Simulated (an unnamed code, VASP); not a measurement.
One calculation of GaN, two programs

```xyz
8
Lattice="3.1681 0.0000 0.0000 -1.5841 2.7437 0.0000 0.0000 0.0000 10.2169" Properties=species:S:1:pos:R:3 pbc="T T T"
Ga    0.0000    0.0000    8.0291
Ga    1.5841    0.9146    0.3816
Ga    0.0000    1.8291    5.4900
Ga    0.0000    0.0000    2.9207
N     0.0000    0.0000    0.9506
N     1.5841    0.9146    3.5120
N     0.0000    0.0000    6.0590
N     0.0000    1.8291    8.6204
```

Alike in both runs: task single point; functional LDA; k mesh 10 × 10 × 3; occupations fermi-dirac, width 0.05 eV; no spin polarisation.

```csv
,VASP,unnamed code
version,VASP 6.6.1,unnamed code
potentials or method,"VASP PAW LDA potentials, release 64 (Ga_d, N)",unnamed-code PAW
plane-wave cutoff (eV),520,420
valence electrons in the cell,72,72
```

The unnamed code gave:

```
gap on the k mesh at the Fermi level (eV)                     : 1.13
least direct gap on the mesh (eV)                             : 1.13
pressure (GPa)                                                : -4.4
traceless stress, the component that is largest in VASP (GPa) : 5.29
rms of the force components (eV/Å)                            : 0.120
```

**Question.** Which values does VASP return?

**Answer.** gap on the k mesh at the Fermi level (eV): 1.14; least direct gap on the mesh (eV): 1.14; pressure (GPa): -3.4; traceless stress, the component that is largest in VASP (GPa): 4.85; rms of the force components (eV/Å): 0.137.

LDA's correlation is that of Perdew and Zunger in VASP and of Perdew and Wang (1992) in the unnamed code. Atom by atom the forces differ by 0.020 eV/Å (rms over components).

Noted on the unnamed code's run: odd divisions of the mesh miss points on the zone boundary, where band edges often lie, so the gap on the mesh can be too wide.

Time and hardware:

|  | VASP | unnamed code |
| --- | --- | --- |
| wall time | not given | 4.6 s |
| run on | 1 core | 4 threads |
| processor | AMD EPYC 9R45 (Zen 5) | Arm Neoverse V1 |
| launch command | `mpirun -np 1 vasp_std > vasp.out` | `dft run input.yaml --threads 4 --pin off --max-ram 11264MiB --backend cpu --events-out ev --progress --plain --runs-dir out` |

Each time is that of a single run on a shared host, so it is rough. A run may also have computed things that aren't shown. The unnamed code was a development build. These times show the scale of the cost.
